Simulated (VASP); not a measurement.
# Ga3As4Se (P-43m) in VASP: notebook

Runs on Ga3As4Se. Level: PBE. Tasks: single point.

Everything below comes from runs of VASP 6.6.1. Logs are shortened: lines on timing, memory, paths and dates and some standing lists are left out, and cuts for length are marked.

**1. The cell of the first run**

It takes space group P-43m (No. 215, cubic). Conventional cell: a = 5.873 Å, b = 5.873 Å, c = 5.873 Å, α = 90.00°, β = 90.00°, γ = 90.00°. Ga (site symmetry -42m) has 4 As at 2.50 Å within 3.3 Å. Within 3.3 Å of As (site symmetry 3m) lie 3 Ga at 2.50 Å and 1 Se at 2.69 Å. Se (site symmetry -43m) has 4 As at 2.69 Å within 3.5 Å.

The cell was generated, and may not be a known phase.

**2. Single point, PBE**

File INCAR:

```
SYSTEM = Ga3As4Se
PREC     = Accurate       ! precision mode
ENCUT    = 500            ! plane-wave cutoff, eV
EDIFF    = 1E-6           ! SCF threshold, eV
ISMEAR   = 0              ! smearing method
SIGMA    = 0.2            ! smearing width, eV
LREAL    = .False.        ! projectors in reciprocal space
LASPH    = .True.         ! aspherical terms in the spheres
NELM     = 120            ! most SCF steps
ALGO     = Normal         ! electronic algorithm
ISIF     = 2              ! what is computed and relaxed
LWAVE    = .False.        ! write WAVECAR
LCHARG   = .False.        ! write CHGCAR
GGA      = PE             ! functional
NBANDS   = 42             ! bands
GGA_COMPAT= .False.
```

File KPOINTS:

```
Automatic mesh
0
Gamma
  3 3 3
  0 0 0
```

File POSCAR:

```
Ga3As4Se
1.0
    5.8734829865      0.0000000000      0.0000000000
    0.0000000000      5.8734829865      0.0000000000
    0.0000000000      0.0000000000      5.8734829865
Ga As Se
3 4 1
Direct
    0.0000000000      0.5000000000      0.5000000000
    0.5000000000      0.5000000000      0.0000000000
    0.5000000000      0.0000000000      0.5000000000
    0.2643075262      0.7356924738      0.7356924738
    0.7356924738      0.7356924738      0.2643075262
    0.7356924738      0.2643075262      0.7356924738
    0.2643075262      0.2643075262      0.2643075262
    0.0000000000      0.0000000000      0.0000000000
```

Potentials or basis: VASP PAW PBE potentials, release 64 (Ga_d, As, Se).

Launch:

```bash
$ cat potpaw_PBE.64/Ga_d/POTCAR potpaw_PBE.64/As/POTCAR potpaw_PBE.64/Se/POTCAR > POTCAR
$ mpirun -np 1 vasp_std > vasp.out
```

OUTCAR:

```text
SYSTEM = Ga3As4Se
   PREC = Accurate
   ENCUT = 500
   EDIFF = 1E-6
   ISMEAR = 0
   LREAL = .False.
   LASPH = .True.
   NELM = 120
   ISIF = 2
   GGA = PE

 ion  position               nearest neighbor table
   1  0.000  0.500  0.500-   4 2.50   5 2.50   6 2.50   7 2.50
   2  0.500  0.500  0.000-   4 2.50   5 2.50   6 2.50   7 2.50
   3  0.500  0.000  0.500-   4 2.50   5 2.50   6 2.50   7 2.50
   4  0.264  0.736  0.736-   1 2.50   2 2.50   3 2.50   8 2.69
   5  0.736  0.736  0.264-   1 2.50   2 2.50   3 2.50   8 2.69
   6  0.736  0.264  0.736-   1 2.50   2 2.50   3 2.50   8 2.69
   7  0.264  0.264  0.264-   1 2.50   2 2.50   3 2.50   8 2.69
   8  0.000  0.000  0.000-   4 2.69   5 2.69   6 2.69   7 2.69

  LATTYP: Found a simple cubic cell.
 ALAT       =     5.8734829865

  Lattice vectors:

 A1 = (   5.8734829865,   0.0000000000,   0.0000000000)
 A2 = (   0.0000000000,   5.8734829865,   0.0000000000)
 A3 = (   0.0000000000,   0.0000000000,   5.8734829865)

Analysis of symmetry for initial positions (statically):
=====================================================================
 Subroutine PRICEL returns:
 Original cell was already a primitive cell.

 Routine SETGRP: Setting up the symmetry group for a
 simple cubic supercell.

 Subroutine GETGRP returns: Found 24 space group operations
 (whereof 24 operations were pure point group operations)
 out of a pool of 48 trial point group operations.

The static configuration has the point symmetry T_d .

Analysis of symmetry for dynamics (positions and initial velocities):
=====================================================================
 Subroutine PRICEL returns:
 Original cell was already a primitive cell.

 Routine SETGRP: Setting up the symmetry group for a
 simple cubic supercell.

 Subroutine GETGRP returns: Found 24 space group operations
 (whereof 24 operations were pure point group operations)
 out of a pool of 48 trial point group operations.

The dynamic configuration has the point symmetry T_d .

 Subroutine INISYM returns: Found 24 space group operations
 (whereof 24 operations are pure point group operations),
 and found     1 'primitive' translations

----------------------------------------------------------------------------------------

                                     Primitive cell

  volume of cell :     202.6223

  direct lattice vectors                    reciprocal lattice vectors
     5.873482987  0.000000000  0.000000000     0.170256729  0.000000000  0.000000000
     0.000000000  5.873482987  0.000000000     0.000000000  0.170256729  0.000000000
[... 85 lines left out ...]
   TEBEG  =    0.0;   TEEND  =   0.0 temperature during run
   PSTRESS=    0.0 pullay stress
   NELECT =      65.0000    total number of electrons
   NUPDOWN=      -1.0000    fix difference up-down
   EMIN   =  10.00;   EMAX   =-10.00  energy-range for DOS
   EFERMI =   0.00;   METHOD = LEGACY
   ISMEAR =     0;   SIGMA  =   0.20  broadening in eV -4-tet -1-fermi 0-gaus
   EFERMI_NEDOS =   21; number of points for ismear=-14 and -15
   IALGO  =     38    algorithm
   IMIX   =      4    mixing-type and parameters
     AMIX     =   0.40;   BMIX     =  1.00
     AMIX_MAG =   1.60;   BMIX_MAG =  1.00
  volume/ion in A,a.u.               =      25.33       170.92
  Fermi-wavevector in a.u.,A,eV,Ry     =   1.120685  2.117788 17.088032  1.255935
  Thomas-Fermi vector in A             =   2.257333
   LORBIT       =      0    0 simple, 1 ext, 2 COOP (PROOUT), +10 PAW based schemes
   GGA     = PE    functional components
   LHFCALC =     F    Hartree Fock is set to
   AEXX    =    0.0000 exact exchange contribution
   IVDW    =     0    specifies the selected vdW correction
   LEPSILON=     F    determine dielectric tensor
   LRPA    =     F    only Hartree local field effects (RPA)
 non-spin polarized calculation
 Gauss-broadening in eV      SIGMA  =   0.20
  energy-cutoff  :      500.00
  volume of cell :      202.62
 maximum number of plane-waves:      5146
 NGX is ok and might be reduce to    48

 number of electron      64.9999958 magnetization

 Free energy of the ion-electron system (eV)
  ---------------------------------------------------
  ext. energy  EPLUGINS =         0.00000000
  ---------------------------------------------------
  free energy    TOTEN  =       -31.41934848 eV

  energy without entropy =      -31.34314847  energy(sigma->0) =      -31.38124848

 E-fermi :   4.0228     XC(G=0):  -9.1086

 val. band max:        3.9591713445   @ k =   0.0000   0.0000   0.0000
 cond. band min:       4.0891667655   @ k =   0.3333   0.3333   0.0000
 fundamental gap:      0.1299954210
 Fermi energy:         4.0228410387

 k-point     1 :       0.0000    0.0000    0.0000
  band No.  band energies     occupation
      1     -11.7287      2.00000
      2     -11.7287      2.00000
      3     -11.7287      2.00000
      4     -11.6595      2.00000
      5     -11.6595      2.00000
      6     -11.6595      2.00000
[... 169 lines left out ...]
     41       8.2005      0.00000
     42       8.2076      0.00000

------------------------ aborting loop because EDIFF is reached ----------------------------------------

  FORCE on cell =-STRESS in cart. coord.  units (eV):
  Direction    XX          YY          ZZ          XY          YZ          ZX
  --------------------------------------------------------------------------------------
  -------------------------------------------------------------------------------------
  Total        0.3329870      0.3329870      0.3329870      0.0000000      0.0000000      0.0000000
  in kB        2.6329992      2.6329992      2.6329992      0.0000000      0.0000000      0.0000000
  external PRESSURE =       2.6329992 kB  Pullay stress =       0.0000000 kB

 VOLUME and BASIS-vectors are now :
 -----------------------------------------------------------------------------
  energy-cutoff  :      500.00
  volume of cell :      202.62
      direct lattice vectors                 reciprocal lattice vectors
     5.873482987  0.000000000  0.000000000     0.170256729  0.000000000  0.000000000
     0.000000000  5.873482987  0.000000000     0.000000000  0.170256729  0.000000000
     0.000000000  0.000000000  5.873482987     0.000000000  0.000000000  0.170256729

 POSITION                                       TOTAL-FORCE (eV/Angst)
 -----------------------------------------------------------------------------------
      0.00000      2.93674      2.93674        -0.000000      0.000000      0.000000
      2.93674      2.93674      0.00000        -0.000000      0.000000     -0.000000
      2.93674      0.00000      2.93674        -0.000000      0.000000      0.000000
      1.55241      4.32108      4.32108         0.001114     -0.001114     -0.001114
      4.32108      4.32108      1.55241        -0.001114     -0.001114      0.001114
      4.32108      1.55241      4.32108        -0.001114      0.001114     -0.001114
      1.55241      1.55241      1.55241         0.001114      0.001114      0.001114
      0.00000      0.00000      0.00000        -0.000000      0.000000      0.000000
 -----------------------------------------------------------------------------------
    total drift:                                0.000000      0.000000      0.000000

  FREE ENERGIE OF THE ION-ELECTRON SYSTEM (eV)
  ---------------------------------------------------
  free  energy   TOTEN  =       -31.4193484826 eV

  energy  without entropy=      -31.3431484726  energy(sigma->0) =      -31.38124848
```

OSZICAR:

```text
N       E                     dE             d eps       ncg     rms          rms(c)
DAV:   1     0.513615004687E+03    0.51362E+03   -0.27693E+04   362   0.185E+03
DAV:   2     0.428552882659E+02   -0.47076E+03   -0.44909E+03   400   0.502E+02
DAV:   3    -0.276329514912E+02   -0.70488E+02   -0.67877E+02   416   0.146E+02
DAV:   4    -0.316593856946E+02   -0.40264E+01   -0.39725E+01   372   0.364E+01
DAV:   5    -0.318189332576E+02   -0.15955E+00   -0.15917E+00   416   0.646E+00    0.706E+00
DAV:   6    -0.314703194049E+02    0.34861E+00   -0.59044E-01   468   0.777E+00    0.416E+00
DAV:   7    -0.314197340045E+02    0.50585E-01   -0.28965E-01   400   0.259E+00    0.141E+00
DAV:   8    -0.314180450881E+02    0.16889E-02   -0.41990E-02   396   0.175E+00    0.249E-01
DAV:   9    -0.314188096133E+02   -0.76453E-03   -0.41756E-03   392   0.470E-01    0.938E-02
DAV:  10    -0.314191671262E+02   -0.35751E-03   -0.10586E-03   422   0.164E-01    0.428E-02
DAV:  11    -0.314193206331E+02   -0.15351E-03   -0.19219E-04   388   0.827E-02    0.279E-02
DAV:  12    -0.314193442611E+02   -0.23628E-04   -0.45908E-05   396   0.300E-02    0.115E-02
DAV:  13    -0.314193478601E+02   -0.35990E-05   -0.13579E-05   390   0.312E-02    0.372E-03
DAV:  14    -0.314193484826E+02   -0.62251E-06   -0.15224E-06   288   0.696E-03
   1 F= -.31419348E+02 E0= -.31381248E+02  d E =-.762000E-01
```

stdout:

```text
POSCAR found type information on POSCAR GaAsSe
 POSCAR found :  3 types and       8 ions
 scaLAPACK will be used
 LDA part: xc-table for (Slater+PW92), standard interpolation
 POSCAR, INCAR and KPOINTS ok, starting setup
 FFT: planning ... GRIDC
 FFT: planning ... GRID_SOFT
 FFT: planning ... GRID
 WAVECAR not read
 entering main loop
```

It took 46 s on 1 thread of Intel Xeon 8481C, shared host; peak memory 0.33 GiB.

Results:

```yaml
Free_energy: -31.4193 eV
Pressure: 0.3 GPa
Band_gap_on_the_k_mesh: zero (an odd number of electrons rules out a gap without spin polarisation)
```

Levels at points of the mesh, in eV from the Fermi level:
| k point | band 28 | band 29 | band 30 | band 31 | band 32 | band 33 | band 34 | band 35 | band 36 | band 37 |
| --- | --- | --- | --- | --- | --- | --- | --- | --- | --- | --- |
| (0.00, 0.00, 0.00) | -3.43 | -2.87 | -1.74 | -1.74 | -1.74 | -0.80 | -0.06 | -0.06 | -0.06 | 0.94 |

Caveat: an odd number of electrons without spin polarisation forces a metal; a magnetic or distorted state may lie lower.

**3. Single point, PBE**

This run uses another cell than the first one, of 27.34 Å³/atom.

File INCAR:

```
ALGO = Normal ; EDIFF = 1E-6
ENCUT = 500 ; GGA = PE
GGA_COMPAT = F ; ISIF = 2
ISMEAR = 0 ; LASPH = T
LCHARG = F ; LREAL = F
LWAVE = F ; NBANDS = 42
NELM = 120 ; PREC = Accurate
SIGMA = 0.2
```

File KPOINTS:

```
k-points
0
Gamma
  3 3 3
```

File POSCAR:

```
Ga3As4Se
1.0
    6.0249531492      0.0000000000      0.0000000000
    0.0000000000      6.0249531492      0.0000000000
    0.0000000000      0.0000000000      6.0249531492
Ga As Se
3 4 1
Direct
    0.5000000000      0.0000000000      0.0000000000
    0.0000000000      0.5000000000      0.0000000000
    0.0000000000      0.0000000000      0.5000000000
    0.2537366881      0.2537366881      0.2537366881
    0.2537366881      0.7462633119      0.7462633119
    0.7462633119      0.7462633119      0.2537366881
    0.7462633119      0.2537366881      0.7462633119
    0.0000000000      0.0000000000      0.0000000000
```

Potentials or basis: VASP PAW PBE potentials, release 64 (Ga_d, As, Se).

Launch:

```bash
$ cat potpaw_PBE.64/Ga_d/POTCAR potpaw_PBE.64/As/POTCAR potpaw_PBE.64/Se/POTCAR > POTCAR
$ mpirun -np 1 vasp_std > vasp.out
```

It took 88 s on 1 thread of Intel Xeon 8481C, shared host; peak memory 0.33 GiB.

It converged, with:

* Free energy: -30.1810 eV
* Pressure: -0.4 GPa
* Largest force: 0.018 eV/Å
* Band gap on the k mesh: zero (an odd number of electrons rules out a gap without spin polarisation)

Forces on the atoms (eV/Å):
```
Ga   0.000  0.000  0.000
Ga   0.000  0.000  0.000
Ga   0.000  0.000  0.000
As   0.010  0.010  0.010
As   0.010 -0.010 -0.010
As  -0.010 -0.010  0.010
As  -0.010  0.010 -0.010
Se   0.000  0.000  0.000
```

Levels at points of the mesh, in eV from the Fermi level:
| k point | band 30 | band 31 | band 32 | band 33 | band 34 | band 35 | band 36 | band 37 |
| --- | --- | --- | --- | --- | --- | --- | --- | --- |
| (0.00, 0.00, 0.00) | -0.96 | -0.96 | -0.96 | -0.09 | 0.59 | 0.59 | 0.59 | 1.02 |

Caveat: an odd number of electrons without spin polarisation forces a metal; a magnetic or distorted state may lie lower.

The gap in the log of VASP goes by the Fermi energy; the results here count the filled bands.